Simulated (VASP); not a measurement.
# Ge (Fd-3m) in VASP: further runs

Ge is run at these levels: LDA, PBEsol, r2SCAN; tasks: electric field gradients.

Everything below comes from runs of VASP 6.6.1. Logs are shortened: lines on timing, memory, paths and dates and some standing lists are left out, and cuts for length are marked.

### Step 1. The cell of the first run

The structure is cubic, space group Fd-3m (No. 227). Conventional cell: a = 5.762 Å, b = 5.762 Å, c = 5.762 Å, α = 90.00°, β = 90.00°, γ = 90.00°. Ge (site symmetry -43m) has 4 Ge at 2.50 Å within 3.3 Å.

### Step 2. Electric field gradients, LDA

INCAR reads:

```
SYSTEM = Ge
  PREC = Accurate
  ENCUT = 410
  EDIFF = 1E-8
  ISMEAR = -1
  SIGMA = 0.05
  LREAL = .False.
  LASPH = .True.
  NELM = 120
  ALGO = Normal
  ISIF = 2
  LWAVE = .False.
  LCHARG = .False.
  LEFG = .True.
  NBANDS = 21
  GGA_COMPAT = .False.
```

KPOINTS reads:

```
regular mesh
0
Gamma
  11 11 11
  0 0 0
```

POSCAR reads:

```
Ge
1.0
    0.0000000000      2.8809982239      2.8809982239
    2.8809982239      0.0000000000      2.8809982239
    2.8809982239      2.8809982239      0.0000000000
Ge
2
Direct
    0.0000000000      0.0000000000      0.0000000000
    0.2500000000      0.2500000000      0.2500000000
```

Potentials or basis: VASP PAW LDA potentials, release 64 (Ge_d).

Started as:

```bash
> cat potpaw_LDA.64/Ge_d/POTCAR > POTCAR
> mpirun -np 1 vasp_std > vasp.out
```

OUTCAR:

```text
SYSTEM = Ge
   PREC = Accurate
   ENCUT = 410
   EDIFF = 1E-8
   ISMEAR = -1
   LREAL = .False.
   LASPH = .True.
   NELM = 120
   ISIF = 2

 ion  position               nearest neighbor table
   1  0.000  0.000  0.000-   2 2.50   2 2.50   2 2.50   2 2.50
   2  0.250  0.250  0.250-   1 2.50   1 2.50   1 2.50   1 2.50

  LATTYP: Found a face centered cubic cell.
 ALAT       =     5.7619964478

  Lattice vectors:

 A1 = (   0.0000000000,   2.8809982239,   2.8809982239)
 A2 = (   2.8809982239,   0.0000000000,   2.8809982239)
 A3 = (   2.8809982239,   2.8809982239,   0.0000000000)

Analysis of symmetry for initial positions (statically):
=====================================================================
 Subroutine PRICEL returns:
 Original cell was already a primitive cell.

 Routine SETGRP: Setting up the symmetry group for a
 face centered cubic supercell.

 Subroutine GETGRP returns: Found 48 space group operations
 (whereof 24 operations were pure point group operations)
 out of a pool of 48 trial point group operations.

The static configuration has the point symmetry T_d .
 The point group associated with its full space group is O_h .

Analysis of symmetry for dynamics (positions and initial velocities):
=====================================================================
 Subroutine PRICEL returns:
 Original cell was already a primitive cell.

 Routine SETGRP: Setting up the symmetry group for a
 face centered cubic supercell.

 Subroutine GETGRP returns: Found 48 space group operations
 (whereof 24 operations were pure point group operations)
 out of a pool of 48 trial point group operations.

The dynamic configuration has the point symmetry T_d .
 The point group associated with its full space group is O_h .

 Subroutine INISYM returns: Found 48 space group operations
 (whereof 24 operations are pure point group operations),
 and found     1 'primitive' translations

----------------------------------------------------------------------------------------

                                     Primitive cell

  volume of cell :      47.8254

  direct lattice vectors                    reciprocal lattice vectors
     0.000000000  2.880998224  2.880998224    -0.173550957  0.173550957  0.173550957
     2.880998224  0.000000000  2.880998224     0.173550957 -0.173550957  0.173550957
     2.880998224  2.880998224  0.000000000     0.173550957  0.173550957 -0.173550957

  length of vectors
     4.074346761  4.074346761  4.074346761     0.300599076  0.300599076  0.300599076

  position of ions in fractional coordinates (direct lattice)
     0.000000000  0.000000000  0.000000000
     0.250000000  0.250000000  0.250000000

  ion indices of the primitive-cell ions
   primitive index   ion index
                 1           1
                 2           2

----------------------------------------------------------------------------------------

 KPOINTS: regular mesh

Automatic generation of k-mesh.
 Grid dimensions read from file:
 generate k-points for:   11   11   11

 Generating k-lattice:

  Cartesian coordinates                     Fractional coordinates (reciprocal lattice)
    -0.015777360  0.015777360  0.015777360     0.090909091  0.000000000  0.000000000
     0.015777360 -0.015777360  0.015777360     0.000000000  0.090909091  0.000000000
     0.015777360  0.015777360 -0.015777360     0.000000000  0.000000000  0.090909091

  Length of vectors
     0.027327189  0.027327189  0.027327189

  Shift w.r.t. Gamma in fractional coordinates (k-lattice)
     0.000000000  0.000000000  0.000000000

 Subroutine IBZKPT returns following result:
 ===========================================

 Found     56 irreducible k-points:

 Following reciprocal coordinates:
            Coordinates               Weight
  0.000000  0.000000  0.000000      1.000000
  0.090909  0.000000  0.000000      8.000000
  0.181818  0.000000  0.000000      8.000000
  0.272727  0.000000  0.000000      8.000000
  0.363636  0.000000  0.000000      8.000000
  0.454545  0.000000  0.000000      8.000000
[... 16 lines left out ...]
 -0.272727  0.181818  0.000000     24.000000
 -0.181818  0.181818  0.000000     12.000000
 [... further k-points ...]
   k-points           NKPTS =     56   k-points in BZ     NKDIM =     56   number of bands    NBANDS=     21
   number of dos      NEDOS =    301   number of ions     NIONS =      2
   total plane-waves  NPLWV =  21952
   dimension x,y,z NGX =    28 NGY =   28 NGZ =   28
   dimension x,y,z NGXF=    56 NGYF=   56 NGZF=   56
   ions per type =               2
   NGX,Y,Z   is equivalent  to a cutoff of  11.42, 11.42, 11.42 a.u.
   NGXF,Y,Z  is equivalent  to a cutoff of  22.85, 22.85, 22.85 a.u.
 SYSTEM =  Ge
   PREC   = accura    normal or accurate (medium, high low for compatibility)
   ISTART =      0    job   : 0-new  1-cont  2-samecut
   ICHARG =      2    charge: 1-file 2-atom 10-const
   ISPIN  =      1    spin polarized calculation?
   LNONCOLLINEAR =      F non collinear calculations
   LSORBIT =      F    spin-orbit coupling
   LASPH  =      T    aspherical Exc in radial PAW
   ENCUT  =  410.0 eV  30.13 Ry    5.49 a.u.   6.73  6.73  6.73*2*pi/ulx,y,z
   NELM   =    120;   NELMIN=  2; NELMDL= -5     # of ELM steps
   EDIFF  = 0.1E-07   stopping-criterion for ELM
   LREAL  =      F    real-space projection
   EDIFFG = 0.1E-06   stopping-criterion for IOM
   NSW    =      0    number of steps for IOM
   IBRION =     -1    ionic relax: 0-MD 1-quasi-New 2-CG
   NFREE  =      0    steps in history (QN), initial steepest desc. (CG)
   ISIF   =      2    stress and relaxation
   ISYM   =      2    0-nonsym 1-usesym 2-fastsym
   POTIM  = 0.5000    time-step for ionic-motion
   TEBEG  =    0.0;   TEEND  =   0.0 temperature during run
   PSTRESS=    0.0 pullay stress
   NELECT =      28.0000    total number of electrons
   NUPDOWN=      -1.0000    fix difference up-down
   EMIN   =  10.00;   EMAX   =-10.00  energy-range for DOS
   EFERMI =   0.00;   METHOD = LEGACY
   ISMEAR =    -1;   SIGMA  =   0.05  broadening in eV -4-tet -1-fermi 0-gaus
   EFERMI_NEDOS =   21; number of points for ismear=-14 and -15
   IALGO  =     38    algorithm
   IMIX   =      4    mixing-type and parameters
     AMIX     =   0.40;   BMIX     =  1.00
     AMIX_MAG =   1.60;   BMIX_MAG =  1.00
  volume/ion in A,a.u.               =      23.91       161.37
  Fermi-wavevector in a.u.,A,eV,Ry     =   1.369539  2.588054 25.519605  1.875638
  Thomas-Fermi vector in A             =   2.495406
   LORBIT       =      0    0 simple, 1 ext, 2 COOP (PROOUT), +10 PAW based schemes
   GGA     = CA    functional components
   LHFCALC =     F    Hartree Fock is set to
   AEXX    =    0.0000 exact exchange contribution
   IVDW    =     0    specifies the selected vdW correction
   LEPSILON=     F    determine dielectric tensor
   LRPA    =     F    only Hartree local field effects (RPA)
 non-spin polarized calculation
  energy-cutoff  :      410.00
  volume of cell :       47.83
 maximum number of plane-waves:       914
   NGX = 13   NGY = 13   NGZ = 13

 number of electron      27.9999983 magnetization

 Free energy of the ion-electron system (eV)
  ---------------------------------------------------
  ext. energy  EPLUGINS =         0.00000000
  ---------------------------------------------------
  free energy    TOTEN  =       -10.34258208 eV

  energy without entropy =      -10.34118711  energy(sigma->0) =      -10.34188459

 E-fermi :   4.1255     XC(G=0): -10.0338

 val. band max:        4.1254555219   @ k =   0.4545   0.0000   0.0000
 cond. band min:       4.2033049832   @ k =   0.0000   0.0000   0.0000
 fundamental gap:      0.0778494613
 Fermi energy:         4.1255347999

 k-point     1 :       0.0000    0.0000    0.0000
  band No.  band energies     occupation
      1     -20.6626      2.00000
      2     -20.6626      2.00000
      3     -20.6626      2.00000
      4     -20.6300      2.00000
      5     -20.6300      2.00000
      6     -20.4476      2.00000
[... 13 lines left out ...]
     20      13.6035      0.00000
     21      13.6035      0.00000

 k-point     2 :       0.0909    0.0000    0.0000
  band No.  band energies     occupation
      1     -20.6668      2.00000
      2     -20.6668      2.00000
      3     -20.6613      2.00000
      4     -20.6245      2.00000
      5     -20.6245      2.00000
      6     -20.4551      2.00000
[... 13 lines left out ...]
     20      12.9684      0.00000
     21      12.9684      0.00000

 k-point     3 :       0.1818    0.0000    0.0000
  band No.  band energies     occupation
      1     -20.6739      2.00000
      2     -20.6739      2.00000
      3     -20.6582      2.00000
      4     -20.6136      2.00000
      5     -20.6136      2.00000
      6     -20.4651      2.00000
[... 13 lines left out ...]
     20      12.4326      0.00000
     21      12.4326      0.00000

 k-point     4 :       0.2727    0.0000    0.0000
  band No.  band energies     occupation
      1     -20.6794      2.00000
      2     -20.6794      2.00000
      3     -20.6537      2.00000
      4     -20.6035      2.00000
      5     -20.6035      2.00000
      6     -20.4729      2.00000
[... 13 lines left out ...]
     20      12.5457      0.00000
     21      12.5457      0.00000

 k-point     5 :       0.3636    0.0000    0.0000
  band No.  band energies     occupation
      1     -20.6825      2.00000
      2     -20.6825      2.00000
      3     -20.6496      2.00000
      4     -20.5970      2.00000
      5     -20.5970      2.00000
      6     -20.4776      2.00000
[... 13 lines left out ...]
     20      13.3809      0.00000
     21      13.3809      0.00000
[... 382 lines left out ...]
     20      14.3471      0.00000
     21      14.4526      0.00000

 k-point    22 :      -0.3636    0.1818    0.0000
  band No.  band energies     occupation
      1     -20.6985      2.00000
      2     -20.6901      2.00000
      3     -20.6252      2.00000
      4     -20.5868      2.00000
      5     -20.5731      2.00000
      6     -20.5006      2.00000
[... 13 lines left out ...]
     20      12.8281      0.00000
     21      14.5795      0.00000

 k-point    23 :      -0.2727    0.1818    0.0000
  band No.  band energies     occupation
      1     -20.6927      2.00000
      2     -20.6895      2.00000
      3     -20.6317      2.00000
      4     -20.5972      2.00000
      5     -20.5767      2.00000
      6     -20.4997      2.00000
[... 13 lines left out ...]
     20      13.3997      0.00000
     21      15.0950      0.00000

 k-point    24 :      -0.1818    0.1818    0.0000
  band No.  band energies     occupation
      1     -20.6862      2.00000
      2     -20.6840      2.00000
      3     -20.6440      2.00000
      4     -20.6051      2.00000
      5     -20.5877      2.00000
      6     -20.4912      2.00000
[... 13 lines left out ...]
     20      13.4094      0.00000
     21      13.6469      0.00000

 [... further k-points ...]

------------------------ aborting loop because EDIFF is reached ----------------------------------------

  FORCE on cell =-STRESS in cart. coord.  units (eV):
  Direction    XX          YY          ZZ          XY          YZ          ZX
  --------------------------------------------------------------------------------------
  -------------------------------------------------------------------------------------
  Total       -1.3936214     -1.3936214     -1.3936214      0.0000000      0.0000000      0.0000000
  in kB      -46.6870481    -46.6870481    -46.6870481      0.0000000      0.0000000      0.0000000
  external PRESSURE =     -46.6870481 kB  Pullay stress =       0.0000000 kB

 VOLUME and BASIS-vectors are now :
 -----------------------------------------------------------------------------
  energy-cutoff  :      410.00
  volume of cell :       47.83
      direct lattice vectors                 reciprocal lattice vectors
     0.000000000  2.880998224  2.880998224    -0.173550957  0.173550957  0.173550957
     2.880998224  0.000000000  2.880998224     0.173550957 -0.173550957  0.173550957
     2.880998224  2.880998224  0.000000000     0.173550957  0.173550957 -0.173550957

 POSITION                                       TOTAL-FORCE (eV/Angst)
 -----------------------------------------------------------------------------------
      0.00000      0.00000      0.00000        -0.000000     -0.000000     -0.000000
      1.44050      1.44050      1.44050         0.000000      0.000000      0.000000
 -----------------------------------------------------------------------------------
    total drift:                                0.000000      0.000000      0.000000

  FREE ENERGIE OF THE ION-ELECTRON SYSTEM (eV)
  ---------------------------------------------------
  free  energy   TOTEN  =       -10.3425820785 eV

  energy  without entropy=      -10.3411871112  energy(sigma->0) =      -10.34188459

 Electric field gradients (V/A^2)
---------------------------------------------------------------------
 ion       V_xx      V_yy      V_zz      V_xy      V_xz      V_yz
---------------------------------------------------------------------
   1       0.000     0.000    -0.000    -0.005    -0.005    -0.005
   2       0.000     0.000    -0.000    -0.005    -0.005    -0.005
---------------------------------------------------------------------

 Electric field gradients after diagonalization (V/A^2)
 (convention: |V_zz| > |V_xx| > |V_yy|)
----------------------------------------------------------------------
 ion       V_xx      V_yy      V_zz     asymmetry (V_yy - V_xx)/ V_zz
----------------------------------------------------------------------
   1       0.005     0.005    -0.011       0.000
   2       0.005     0.005    -0.011       0.000
----------------------------------------------------------------------

           NMR quadrupolar parameters

 Cq : quadrupolar parameter    Cq=e*Q*V_zz/h
 eta: asymmetry parameters     (V_yy - V_xx)/ V_zz
 Q  : nuclear electric quadrupole moment in mb (millibarn)
----------------------------------------------------------------------
 ion       Cq(MHz)       eta       Q (mb)
----------------------------------------------------------------------
   1      -0.000       0.000       1.000
   2      -0.000       0.000       1.000
----------------------------------------------------------------------
```

Run time: 28 s. Hardware: 1 thread of Intel Xeon 8481C, shared host; peak memory 0.15 GiB.

What came out:

* Free energy: -10.3426 eV
* Pressure: -4.7 GPa
* Band gap on the k mesh: zero (bands 14 and 15 overlap by 0.08 eV)
* Largest electric field gradient by atom: under 0.05 V/Å² on every atom

Caveat: the cell stands under tension; semilocal functionals underestimate gaps, and a narrow one can read as zero.

### Step 3. Electric field gradients, PBEsol (24.87 Å³/atom)

This run uses another cell than the first one, of 24.87 Å³/atom.

INCAR reads:

```
ALGO = Normal
EDIFF = 1E-8
ENCUT = 410
GGA = PS
GGA_COMPAT = F
ISIF = 2
ISMEAR = -1
LASPH = T
LCHARG = F
LEFG = T
LREAL = F
LWAVE = F
NBANDS = 21
NELM = 120
PREC = Accurate
SIGMA = 0.05
```

KPOINTS reads:

```
k-points
0
Gamma
  11 11 11
```

POSCAR reads:

```
Ge
1.0
    0.0000000000      2.9189104430      2.9189104430
    2.9189104430      0.0000000000      2.9189104430
    2.9189104430      2.9189104430      0.0000000000
Ge
2
Direct
    0.0000000000      0.0000000000      0.0000000000
    0.2500000000      0.2500000000      0.2500000000
```

Potentials or basis: VASP PAW PBE potentials, release 64 (Ge_d).

Started as:

```bash
> cat potpaw_PBE.64/Ge_d/POTCAR > POTCAR
> mpirun -np 1 vasp_std > vasp.out
```

OUTCAR:

```text
EDIFF = 1E-8
   ENCUT = 410
   GGA = PS
   ISIF = 2
   ISMEAR = -1
   LASPH = T
   LREAL = F
   NELM = 120
   PREC = Accurate

 ion  position               nearest neighbor table
   1  0.000  0.000  0.000-   2 2.53   2 2.53   2 2.53   2 2.53
   2  0.250  0.250  0.250-   1 2.53   1 2.53   1 2.53   1 2.53

  LATTYP: Found a face centered cubic cell.
 ALAT       =     5.8378208860

  Lattice vectors:

 A1 = (   0.0000000000,   2.9189104430,   2.9189104430)
 A2 = (   2.9189104430,   0.0000000000,   2.9189104430)
 A3 = (   2.9189104430,   2.9189104430,   0.0000000000)

Analysis of symmetry for initial positions (statically):
=====================================================================
 Subroutine PRICEL returns:
 Original cell was already a primitive cell.

 Routine SETGRP: Setting up the symmetry group for a
 face centered cubic supercell.

 Subroutine GETGRP returns: Found 48 space group operations
[... 764 lines left out ...]
  volume of cell :       49.74
      direct lattice vectors                 reciprocal lattice vectors
     0.000000000  2.918910443  2.918910443    -0.171296794  0.171296794  0.171296794
     2.918910443  0.000000000  2.918910443     0.171296794 -0.171296794  0.171296794
     2.918910443  2.918910443  0.000000000     0.171296794  0.171296794 -0.171296794

 POSITION                                       TOTAL-FORCE (eV/Angst)
 -----------------------------------------------------------------------------------
      0.00000      0.00000      0.00000         0.000000      0.000000      0.000000
      1.45946      1.45946      1.45946        -0.000000     -0.000000     -0.000000
 -----------------------------------------------------------------------------------
    total drift:                                0.000000      0.000000      0.000000

  FREE ENERGIE OF THE ION-ELECTRON SYSTEM (eV)
  ---------------------------------------------------
  free  energy   TOTEN  =        -9.8085439494 eV

  energy  without entropy=       -9.8068819560  energy(sigma->0) =       -9.80771295

 Electric field gradients (V/A^2)
---------------------------------------------------------------------
 ion       V_xx      V_yy      V_zz      V_xy      V_xz      V_yz
---------------------------------------------------------------------
   1       0.000    -0.000     0.000    -0.005    -0.005    -0.005
   2      -0.000    -0.000     0.000    -0.005    -0.005    -0.005
---------------------------------------------------------------------

 Electric field gradients after diagonalization (V/A^2)
 (convention: |V_zz| > |V_xx| > |V_yy|)
----------------------------------------------------------------------
 ion       V_xx      V_yy      V_zz     asymmetry (V_yy - V_xx)/ V_zz
----------------------------------------------------------------------
   1       0.005     0.005    -0.010       0.000
   2       0.005     0.005    -0.010       0.000
----------------------------------------------------------------------

           NMR quadrupolar parameters

 Cq : quadrupolar parameter    Cq=e*Q*V_zz/h
 eta: asymmetry parameters     (V_yy - V_xx)/ V_zz
 Q  : nuclear electric quadrupole moment in mb (millibarn)
----------------------------------------------------------------------
 ion       Cq(MHz)       eta       Q (mb)
----------------------------------------------------------------------
   1      -0.000       0.000       1.000
   2      -0.000       0.000       1.000
----------------------------------------------------------------------
```

It took 30 s on 1 thread of Intel Xeon (Emerald Rapids), shared host; peak memory 0.17 GiB.

Results:

```
Free energy                             : -9.8085 eV
Pressure                                : -5.0 GPa
Band gap on the k mesh                  : zero (bands 14 and 15 overlap by 0.13 eV)
Largest electric field gradient by atom : under 0.05 V/Å² on every atom
```

Levels at points of the mesh, in eV from the Fermi level:
```csv
k point,band 12,band 13,band 14,band 15,band 16,band 17
"(0.00, 0.00, 0.00)",-0.74,0.09,0.09,0.09,2.58,2.58
```

Caveat: the cell stands under tension; semilocal functionals underestimate gaps, and a narrow one can read as zero; the PAW data sets were made with another functional, which shifts forces and pressure a little.

(Continued in part 2 of 2.)

The gap in the log of VASP goes by the Fermi energy; the results here count the filled bands.